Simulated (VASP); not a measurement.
# MgSi4N2 (R3) in VASP: single point with PBE

Aim: the single point of MgSi4N2 with PBE.

Program: VASP 6.6.1. These are calculated values, not measurements. Logs are shortened: lines on timing, memory, paths and dates and some standing lists are left out, and cuts for length are marked.

## 1. The cell of the first run

The typed cell holds 7 atoms: a = 6.141 Å, b = 6.141 Å, c = 6.141 Å, α = 47.73°, β = 47.73°, γ = 47.73°.

The cell was generated, and may not be a known phase.

## 2. Single point, PBE

The input, INCAR:

```
SYSTEM = MgSi4N2
ALGO     = Normal         ! electronic algorithm
EDIFF    = 1E-6           ! SCF threshold, eV
ENCUT    = 600            ! plane-wave cutoff, eV
GGA      = PE             ! functional
GGA_COMPAT= .False.      
ISIF     = 2              ! what is computed and relaxed
ISMEAR   = 0              ! smearing method
LASPH    = .True.         ! aspherical terms in the spheres
LCHARG   = .True.         ! write CHGCAR
LELF     = .True.         ! ELF
LREAL    = .False.        ! projectors in reciprocal space
LVHAR    = .True.       
LWAVE    = .False.        ! write WAVECAR
NBANDS   = 23             ! bands
NELM     = 120            ! most SCF steps
PREC     = Accurate       ! precision mode
SIGMA    = 0.2            ! smearing width, eV
```

The input, KPOINTS:

```
k-points
0
Gamma
  4 4 4
  0 0 0
```

The input, POSCAR:

```
MgSi4N2
1.0
    2.4841327638      1.4342147199      5.4293547480
   -2.4841327638      1.4342147199      5.4293547480
    0.0000000000     -2.8684294397      5.4293547480
Mg Si N
1 4 2
Direct
    0.3408074819      0.3408074819      0.3408074819
    0.6567231008      0.1883639427      0.6561070894
    0.6561070894      0.6567231008      0.1883639427
    0.1883639427      0.6561070894      0.6567231008
    0.7184571012      0.7184571012      0.7184571012
   -0.0089646582     -0.0089646582     -0.0089646582
    0.9130445521      0.9130445521      0.9130445521
```

Potentials or basis: VASP PAW PBE potentials, release 64 (Mg, Si, N).

Command:

```
> cat potpaw_PBE.64/Mg/POTCAR potpaw_PBE.64/Si/POTCAR potpaw_PBE.64/N/POTCAR > POTCAR
> mpirun -np 1 vasp_std > vasp.out
```

OUTCAR:

```text
SYSTEM = MgSi4N2
   EDIFF = 1E-6
   ENCUT = 600
   GGA = PE
   ISIF = 2
   ISMEAR = 0
   LASPH = .True.
   LREAL = .False.
   NELM = 120
   PREC = Accurate

 ion  position               nearest neighbor table
   1  0.341  0.341  0.341-   4 2.93   2 2.93   3 2.93   5 2.96   5 2.96   5 2.96
   2  0.657  0.188  0.656-   7 2.00   3 2.33   4 2.33   5 2.42   3 2.64   4 2.64   1 2.93
   3  0.656  0.657  0.188-   7 2.00   4 2.33   2 2.33   5 2.42   2 2.64   4 2.64   1 2.93
   4  0.188  0.656  0.657-   7 2.00   3 2.33   2 2.33   5 2.42   3 2.64   2 2.64   1 2.93
   5  0.718  0.718  0.718-   3 2.42   2 2.42   4 2.42   1 2.96   1 2.96   1 2.96
   6  0.991  0.991  0.991-   7 1.27
   7  0.913  0.913  0.913-   6 1.27   3 2.00   2 2.00   4 2.00

  LATTYP: Found a trigonal (rhomboedric) cell.
 ALAT       =     6.1405032718
 COS(alpha) =     0.6726806597

  Lattice vectors:

 A1 = (   2.4841327638,   1.4342147199,   5.4293547480)
 A2 = (  -2.4841327638,   1.4342147199,   5.4293547480)
 A3 = (   0.0000000000,  -2.8684294397,   5.4293547480)

Analysis of symmetry for initial positions (statically):
=====================================================================
 Subroutine PRICEL returns:
 Original cell was already a primitive cell.

 Routine SETGRP: Setting up the symmetry group for a
 trigonal (rhombohedral) supercell.

 Subroutine GETGRP returns: Found  3 space group operations
 (whereof  3 operations were pure point group operations)
 out of a pool of 12 trial point group operations.

The static configuration has the point symmetry C_3 .

Analysis of symmetry for dynamics (positions and initial velocities):
=====================================================================
 Subroutine PRICEL returns:
 Original cell was already a primitive cell.

 Routine SETGRP: Setting up the symmetry group for a
 trigonal (rhombohedral) supercell.

 Subroutine GETGRP returns: Found  3 space group operations
 (whereof  3 operations were pure point group operations)
 out of a pool of 12 trial point group operations.

The dynamic configuration has the point symmetry C_3 .

 Subroutine INISYM returns: Found  3 space group operations
 (whereof  3 operations are pure point group operations),
 and found     1 'primitive' translations

----------------------------------------------------------------------------------------

                                     Primitive cell

  volume of cell :     116.0616

  direct lattice vectors                    reciprocal lattice vectors
     2.484132764  1.434214720  5.429354748     0.201277487  0.116207611  0.061394650
    -2.484132764  1.434214720  5.429354748    -0.201277487  0.116207611  0.061394650
     0.000000000 -2.868429440  5.429354748     0.000000000 -0.232415223  0.061394650

  length of vectors
     6.140503272  6.140503272  6.140503272     0.240387476  0.240387476  0.240387476

  position of ions in fractional coordinates (direct lattice)
     0.340807482  0.340807482  0.340807482
     0.656723101  0.188363943  0.656107089
     0.656107089  0.656723101  0.188363943
     0.188363943  0.656107089  0.656723101
     0.718457101  0.718457101  0.718457101
     0.991035342  0.991035342  0.991035342
     0.913044552  0.913044552  0.913044552

  ion indices of the primitive-cell ions
   primitive index   ion index
                 1           1
                 2           2
                 3           3
                 4           4
                 5           5
                 6           6
                 7           7

----------------------------------------------------------------------------------------

 KPOINTS: k-points

Automatic generation of k-mesh.
 Grid dimensions read from file:
 generate k-points for:    4    4    4

 Generating k-lattice:

  Cartesian coordinates                     Fractional coordinates (reciprocal lattice)
     0.050319372  0.029051903  0.015348662     0.250000000  0.000000000  0.000000000
    -0.050319372  0.029051903  0.015348662     0.000000000  0.250000000  0.000000000
     0.000000000 -0.058103806  0.015348662     0.000000000  0.000000000  0.250000000

  Length of vectors
     0.060096869  0.060096869  0.060096869

  Shift w.r.t. Gamma in fractional coordinates (k-lattice)
     0.000000000  0.000000000  0.000000000

 Subroutine IBZKPT returns following result:
 ===========================================

 Found     14 irreducible k-points:

 Following reciprocal coordinates:
            Coordinates               Weight
  0.000000  0.000000  0.000000      1.000000
  0.250000  0.000000  0.000000      6.000000
  0.500000  0.000000  0.000000      3.000000
  0.250000  0.250000  0.000000      6.000000
  0.500000  0.250000  0.000000      6.000000
  0.500000 -0.000000 -0.250000      6.000000
 -0.250000  0.250000  0.000000      6.000000
  0.500000  0.500000  0.000000      3.000000
  0.250000  0.250000  0.250000      2.000000
  0.500000  0.250000  0.250000      6.000000
 -0.250000  0.250000  0.250000      6.000000
  0.500000  0.500000  0.250000      6.000000
 -0.250000  0.500000  0.250000      6.000000
  0.500000  0.500000  0.500000      1.000000
   k-points           NKPTS =     14   k-points in BZ     NKDIM =     14   number of bands    NBANDS=     23
   number of dos      NEDOS =    301   number of ions     NIONS =      7
   total plane-waves  NPLWV = 125000
   dimension x,y,z NGX =    50 NGY =   50 NGZ =   50
   dimension x,y,z NGXF=   100 NGYF=  100 NGZF=  100
   ions per type =               1   4   2
   NGX,Y,Z   is equivalent  to a cutoff of  13.54, 13.54, 13.54 a.u.
   NGXF,Y,Z  is equivalent  to a cutoff of  27.07, 27.07, 27.07 a.u.
 SYSTEM =  MgSi4N2
   PREC   = accura    normal or accurate (medium, high low for compatibility)
   ISTART =      0    job   : 0-new  1-cont  2-samecut
   ICHARG =      2    charge: 1-file 2-atom 10-const
   ISPIN  =      1    spin polarized calculation?
   LNONCOLLINEAR =      F non collinear calculations
   LSORBIT =      F    spin-orbit coupling
   LASPH  =      T    aspherical Exc in radial PAW
   ENCUT  =  600.0 eV  44.10 Ry    6.64 a.u.  12.26 12.26 12.26*2*pi/ulx,y,z
   NELM   =    120;   NELMIN=  2; NELMDL= -5     # of ELM steps
   EDIFF  = 0.1E-05   stopping-criterion for ELM
   LREAL  =      F    real-space projection
   EDIFFG = 0.1E-04   stopping-criterion for IOM
   NSW    =      0    number of steps for IOM
   IBRION =     -1    ionic relax: 0-MD 1-quasi-New 2-CG
   NFREE  =      0    steps in history (QN), initial steepest desc. (CG)
   ISIF   =      2    stress and relaxation
   ISYM   =      2    0-nonsym 1-usesym 2-fastsym
   POTIM  = 0.5000    time-step for ionic-motion
   TEBEG  =    0.0;   TEEND  =   0.0 temperature during run
   PSTRESS=    0.0 pullay stress
   NELECT =      28.0000    total number of electrons
   NUPDOWN=      -1.0000    fix difference up-down
   EMIN   =  10.00;   EMAX   =-10.00  energy-range for DOS
   EFERMI =   0.00;   METHOD = LEGACY
   ISMEAR =     0;   SIGMA  =   0.20  broadening in eV -4-tet -1-fermi 0-gaus
   EFERMI_NEDOS =   21; number of points for ismear=-14 and -15
   IALGO  =     38    algorithm
   IMIX   =      4    mixing-type and parameters
     AMIX     =   0.40;   BMIX     =  1.00
     AMIX_MAG =   1.60;   BMIX_MAG =  1.00
  volume/ion in A,a.u.               =      16.58       111.89
  Fermi-wavevector in a.u.,A,eV,Ry     =   1.019134  1.925884 14.131479  1.038634
  Thomas-Fermi vector in A             =   2.152631
   LORBIT       =      0    0 simple, 1 ext, 2 COOP (PROOUT), +10 PAW based schemes
   GGA     = PE    functional components
   LHFCALC =     F    Hartree Fock is set to
   AEXX    =    0.0000 exact exchange contribution
   IVDW    =     0    specifies the selected vdW correction
   LEPSILON=     F    determine dielectric tensor
   LRPA    =     F    only Hartree local field effects (RPA)
 non-spin polarized calculation
 Gauss-broadening in eV      SIGMA  =   0.20
  energy-cutoff  :      600.00
  volume of cell :      116.06
 maximum number of plane-waves:      3888
 NGX is ok and might be reduce to    50

 number of electron      28.0000000 magnetization

 Free energy of the ion-electron system (eV)
  ---------------------------------------------------
  ext. energy  EPLUGINS =         0.00000000
  ---------------------------------------------------
  free energy    TOTEN  =       -35.90475654 eV

  energy without entropy =      -35.86270462  energy(sigma->0) =      -35.88373058

 E-fermi :   5.5541     XC(G=0):  -9.5820

 val. band max:        5.3025029660   @ k =  -0.2500   0.2500   0.0000
 cond. band min:       5.5716273790   @ k =   0.2500   0.0000   0.0000
 fundamental gap:      0.2691244131
 Fermi energy:         5.5541075824

 k-point     1 :       0.0000    0.0000    0.0000
  band No.  band energies     occupation
      1     -15.6119      2.00000
      2      -8.4407      2.00000
      3      -5.3007      2.00000
      4      -2.2865      2.00000
      5      -2.2204      2.00000
      6      -2.2204      2.00000
[... 15 lines left out ...]
     22      11.2246      0.00000
     23      11.7078      0.00000

 k-point     2 :       0.2500    0.0000    0.0000
  band No.  band energies     occupation
      1     -15.6023      2.00000
      2      -8.3231      2.00000
      3      -5.2446      2.00000
      4      -3.3196      2.00000
      5      -2.3436      2.00000
      6      -1.7295      2.00000
[... 15 lines left out ...]
     22      11.0036      0.00000
     23      11.2685      0.00000

 k-point     3 :       0.5000    0.0000    0.0000
  band No.  band energies     occupation
      1     -15.5927      2.00000
      2      -8.1854      2.00000
      3      -5.2432      2.00000
      4      -3.7880      2.00000
      5      -2.4562      2.00000
      6      -1.7333      2.00000
[... 15 lines left out ...]
     22      11.4174      0.00000
     23      11.6388      0.00000

 k-point     4 :       0.2500    0.2500    0.0000
  band No.  band energies     occupation
      1     -15.6010      2.00000
      2      -8.3532      2.00000
      3      -5.1599      2.00000
      4      -3.2859      2.00000
      5      -2.4393      2.00000
      6      -1.7062      2.00000
[... 15 lines left out ...]
     22      10.9750      0.00000
     23      11.2354      0.00000

 k-point     5 :       0.5000    0.2500    0.0000
  band No.  band energies     occupation
      1     -15.5915      2.00000
      2      -8.2126      2.00000
      3      -5.1723      2.00000
      4      -3.6369      2.00000
      5      -2.8302      2.00000
      6      -1.5856      2.00000
[... 174 lines left out ...]
 k-point    12 :       0.5000    0.5000    0.2500
  band No.  band energies     occupation
      1     -15.5970      2.00000
      2      -8.4487      2.00000
      3      -4.8052      2.00000
      4      -3.3929      2.00000
      5      -2.4692      2.00000
      6      -1.5390      2.00000
[... 15 lines left out ...]
     22      10.7334      0.00000
     23      11.2429      0.00000

 k-point    13 :      -0.2500    0.5000    0.2500
  band No.  band energies     occupation
      1     -15.5903      2.00000
      2      -8.2437      2.00000
      3      -5.0936      2.00000
      4      -3.5856      2.00000
      5      -2.8673      2.00000
      6      -1.6132      2.00000
[... 15 lines left out ...]
     22      10.4611      0.00000
     23      11.1489      0.00000

 k-point    14 :       0.5000    0.5000    0.5000
  band No.  band energies     occupation
      1     -15.6035      2.00000
      2      -8.6283      2.00000
      3      -4.5431      2.00000
      4      -2.7159      2.00000
      5      -2.2784      2.00000
      6      -2.2784      2.00000
[... 15 lines left out ...]
     22       9.2628      0.00000
     23      12.5841      0.00000

------------------------ aborting loop because EDIFF is reached ----------------------------------------

  FORCE on cell =-STRESS in cart. coord.  units (eV):
  Direction    XX          YY          ZZ          XY          YZ          ZX
  --------------------------------------------------------------------------------------
  -------------------------------------------------------------------------------------
  Total       -0.2129434     -0.2129434     -0.0942651     -0.0000000     -0.0000000      0.0000000
  in kB       -2.9395870     -2.9395870     -1.3012873     -0.0000001     -0.0000000      0.0000000
  external PRESSURE =      -2.3934871 kB  Pullay stress =       0.0000000 kB

 VOLUME and BASIS-vectors are now :
 -----------------------------------------------------------------------------
  energy-cutoff  :      600.00
  volume of cell :      116.06
      direct lattice vectors                 reciprocal lattice vectors
     2.484132764  1.434214720  5.429354748     0.201277487  0.116207611  0.061394650
    -2.484132764  1.434214720  5.429354748    -0.201277487  0.116207611  0.061394650
     0.000000000 -2.868429440  5.429354748     0.000000000 -0.232415223  0.061394650

 POSITION                                       TOTAL-FORCE (eV/Angst)
 -----------------------------------------------------------------------------------
      0.00000      0.00000      5.55109         0.000000      0.000000      0.007302
      1.16347     -0.66996      8.15052         0.015166     -0.009816      0.000038
     -0.00153      1.34257      8.15052         0.000918      0.018042      0.000038
     -1.16194     -0.67261      8.15052        -0.016084     -0.008226      0.000038
      0.00000      0.00000     11.70228         0.000000      0.000000      0.013111
      0.00000      0.00000     16.14205         0.000000      0.000000      0.137077
      0.00000      0.00000     14.87173         0.000000     -0.000000     -0.157604
 -----------------------------------------------------------------------------------
    total drift:                               -0.000000      0.000000      0.000026

  FREE ENERGIE OF THE ION-ELECTRON SYSTEM (eV)
  ---------------------------------------------------
  free  energy   TOTEN  =       -35.9047565442 eV

  energy  without entropy=      -35.8627046194  energy(sigma->0) =      -35.88373058
```

It took 1.7 min on 1 thread of Intel Xeon 8481C, shared host; peak memory 0.36 GiB.

What came out:

```yaml
Free_energy: -35.9048 eV
Pressure: -0.2 GPa
Largest_force: 0.158 eV/Å
Band_gap_on_the_k_mesh: zero (bands 14 and 15 overlap by 1.04 eV)
```

Forces on the atoms (eV/Å):
```
Mg   0.000  0.000  0.007
Si   0.015 -0.010  0.000
Si   0.001  0.018  0.000
Si  -0.016 -0.008  0.000
Si   0.000  0.000  0.013
N    0.000  0.000  0.137
N    0.000  0.000 -0.158
```

Caveat: the k points lie up to 0.38 Å⁻¹ apart, too coarse for converged energies and pressures of a metal.

The gap in the log of VASP goes by the Fermi energy; the results here count the filled bands.